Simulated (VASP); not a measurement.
# Na3AlO3 (P6/mmm) in VASP: a series of runs, part 2 of 2

VASP 6.6.1. Earlier steps stand in the parts before.

**5. Single point, PBE**

This run uses another cell than the first one, of 38.60 Å³/atom.

INCAR reads:

```
  ALGO = Normal
  EDIFF = 1E-6
  ENCUT = 600
  GGA = PE
  GGA_COMPAT = F
  ISIF = 2
  ISMEAR = 0
  LASPH = T
  LCHARG = T
  LELF = T
  LREAL = F
  LVHAR = T
  LWAVE = F
  NBANDS = 30
  NELM = 120
  PREC = Accurate
  SIGMA = 0.15
```

KPOINTS reads:

```
k-points
0
Gamma
  3 3 3
```

POSCAR reads:

```
Na3AlO3
1.0
    7.1267100511      0.0000000038      0.0000000000
   -3.5633550288      6.1719119478      0.0000000000
    0.0000000000      0.0000000000      6.1436435628
Na Al O
3 1 3
Direct
    0.3333333333      0.6666666667      0.0000000000
    0.6666666667      0.3333333333      0.0000000000
    0.0000000000      0.0000000000      0.5000000000
    0.0000000000      0.0000000000      0.0000000000
    0.5000000000      0.0000000000      0.0000000000
    0.0000000000      0.5000000000      0.0000000000
    0.5000000000      0.5000000000      0.0000000000
```

Potentials or basis: VASP PAW PBE potentials, release 64 (Na_pv, Al, O).

Run with:

```bash
cat potpaw_PBE.64/Na_pv/POTCAR potpaw_PBE.64/Al/POTCAR potpaw_PBE.64/O/POTCAR > POTCAR
mpirun -np 1 vasp_std > vasp.out
```

OUTCAR:

```text
EDIFF = 1E-6
   ENCUT = 600
   GGA = PE
   ISIF = 2
   ISMEAR = 0
   LASPH = T
   LREAL = F
   NELM = 120
   PREC = Accurate

 ion  position               nearest neighbor table
   1  0.333  0.667  0.000-   6 2.06   5 2.06   7 2.06
   2  0.667  0.333  0.000-   6 2.06   5 2.06   7 2.06
   3  0.000  0.000  0.500-   4 3.07   4 3.07
   4  0.000  0.000  0.000-   3 3.07   3 3.07
   5  0.500  0.000  0.000-   1 2.06   2 2.06
   6  0.000  0.500  0.000-   1 2.06   2 2.06
   7  0.500  0.500  0.000-   1 2.06   2 2.06

  LATTYP: Found a hexagonal cell.
 ALAT       =     7.1267100511
 C/A-ratio  =     0.8620588629

  Lattice vectors:

 A1 = (   7.1267100511,   0.0000000038,   0.0000000000)
 A2 = (  -3.5633550288,   6.1719119478,   0.0000000000)
 A3 = (   0.0000000000,   0.0000000000,   6.1436435628)

Analysis of symmetry for initial positions (statically):
=====================================================================
 Subroutine PRICEL returns:
 Original cell was already a primitive cell.
[... 165 lines left out ...]
 cond. band min:      -2.4290317399   @ k =   0.3333   0.0000   0.0000
 fundamental gap:      0.0272850911
 Fermi energy:        -2.4545534396

 k-point     1 :       0.0000    0.0000    0.0000
  band No.  band energies     occupation
      1     -27.9555      2.00000
      2     -27.9410      2.00000
      3     -27.9410      2.00000
      4     -22.7282      2.00000
      5     -22.7282      2.00000
      6     -22.7177      2.00000
[... 187 lines left out ...]
     29       4.2631      0.00000
     30       4.2631      0.00000

------------------------ aborting loop because EDIFF is reached ----------------------------------------

  FORCE on cell =-STRESS in cart. coord.  units (eV):
  Direction    XX          YY          ZZ          XY          YZ          ZX
  --------------------------------------------------------------------------------------
  -------------------------------------------------------------------------------------
  Total       -0.0276773     -0.0276773      0.4706115     -0.0000000      0.0000000      0.0000000
  in kB       -0.1640963     -0.1640963      2.7902188     -0.0000000      0.0000000      0.0000000
  external PRESSURE =       0.8206754 kB  Pullay stress =       0.0000000 kB

 VOLUME and BASIS-vectors are now :
 -----------------------------------------------------------------------------
  energy-cutoff  :      600.00
  volume of cell :      270.23
      direct lattice vectors                 reciprocal lattice vectors
     7.126710051  0.000000004  0.000000000     0.140317200  0.081012173  0.000000000
    -3.563355029  6.171911948  0.000000000    -0.000000000  0.162024346  0.000000000
     0.000000000  0.000000000  6.143643563     0.000000000  0.000000000  0.162769860

 POSITION                                       TOTAL-FORCE (eV/Angst)
 -----------------------------------------------------------------------------------
     -0.00000      4.11461      0.00000         0.000000     -0.000000      0.000000
      3.56336      2.05730      0.00000        -0.000000      0.000000     -0.000000
      0.00000      0.00000      3.07182        -0.000000      0.000000     -0.000000
      0.00000      0.00000      0.00000        -0.000000      0.000000     -0.000000
      3.56336      0.00000      0.00000        -0.000000      0.000000     -0.000000
     -1.78168      3.08596      0.00000        -0.000000      0.000000     -0.000000
      1.78168      3.08596      0.00000        -0.000000      0.000000     -0.000000
 -----------------------------------------------------------------------------------
    total drift:                                0.000000      0.000000     -0.000000

  FREE ENERGIE OF THE ION-ELECTRON SYSTEM (eV)
  ---------------------------------------------------
  free  energy   TOTEN  =       -20.0216069671 eV

  energy  without entropy=      -19.8047620734  energy(sigma->0) =      -19.91318452
```

OSZICAR:

```text
N       E                     dE             d eps       ncg     rms          rms(c)
DAV:   1     0.377949252945E+03    0.37795E+03   -0.20470E+04   376   0.133E+03
DAV:   2     0.270456942283E+02   -0.35090E+03   -0.33715E+03   420   0.327E+02
DAV:   3    -0.324775453894E+02   -0.59523E+02   -0.57356E+02   460   0.133E+02
[... 19 lines left out ...]
DAV:  23    -0.200217042376E+02    0.13646E-03   -0.47536E-04   392   0.328E-02    0.940E-02
DAV:  24    -0.200216204492E+02    0.83788E-04   -0.23237E-04   336   0.644E-02    0.343E-02
DAV:  25    -0.200216086509E+02    0.11798E-04   -0.62624E-05   478   0.306E-02    0.668E-03
DAV:  26    -0.200216069045E+02    0.17465E-05   -0.11371E-05   336   0.133E-02    0.206E-03
DAV:  27    -0.200216069671E+02   -0.62665E-07   -0.15296E-06   254   0.461E-03
   1 F= -.20021607E+02 E0= -.19913185E+02  d E =-.216845E+00
```

Wall time 5.3 min (1 thread of Intel Xeon 8481C, shared host); peak memory 0.44 GiB.

Results:

* Free energy: -20.0216 eV
* Pressure: 0.1 GPa
* Band gap on the k mesh: zero (bands 21 and 22 overlap by 0.06 eV)

Stress tensor (GPa, compression positive):
```
-0.02  0.00  0.00
 0.00 -0.02  0.00
 0.00  0.00  0.28
```

Levels at points of the mesh, in eV from the Fermi level:
| k point | band 18 | band 19 | band 20 | band 21 | band 22 | band 23 | band 24 | band 25 |
| --- | --- | --- | --- | --- | --- | --- | --- | --- |
| (0.00, 0.00, 0.00) | -0.08 | -0.08 | 0.00 | 0.00 | 0.10 | 1.00 | 2.67 | 2.82 |

Caveat: semilocal functionals underestimate gaps, and a narrow one can read as zero.

**6. Overview**

```csv
cell,k mesh,gap on the mesh (eV),pressure (GPa)
"a = 6.370, b = 6.370, c = 4.171 Å, angles 90.0, 90.0, 120.0°, 7 atoms, atomic positions A",3 × 3 × 2,none,0.4
"a = 5.171, b = 5.171, c = 4.483 Å, angles 90.0, 90.0, 120.0°, 7 atoms, atomic positions B",3 × 3 × 2,none,0.2
"a = 7.363, b = 7.363, c = 3.426 Å, angles 90.0, 90.0, 120.0°, 7 atoms, atomic positions C",3 × 3 × 3,none,0.3
"a = 7.127, b = 7.127, c = 6.144 Å, angles 90.0, 90.0, 120.0°, 7 atoms, atomic positions D",3 × 3 × 3,none,0.1
```

Alike in all rows: task single point; level PBE; potentials or basis VASP PAW PBE potentials, release 64 (Na_pv, Al, O); no spin polarisation; cutoff (eV) 600; smearing gaussian 0.15 eV.

Caveats: some runs use coarse meshes; semilocal functionals underestimate gaps, and a narrow one can read as zero.

Total energies depend on the potentials used, so only differences within one code and one set of settings carry meaning.

The gap in the log of VASP goes by the Fermi energy; the results here count the filled bands.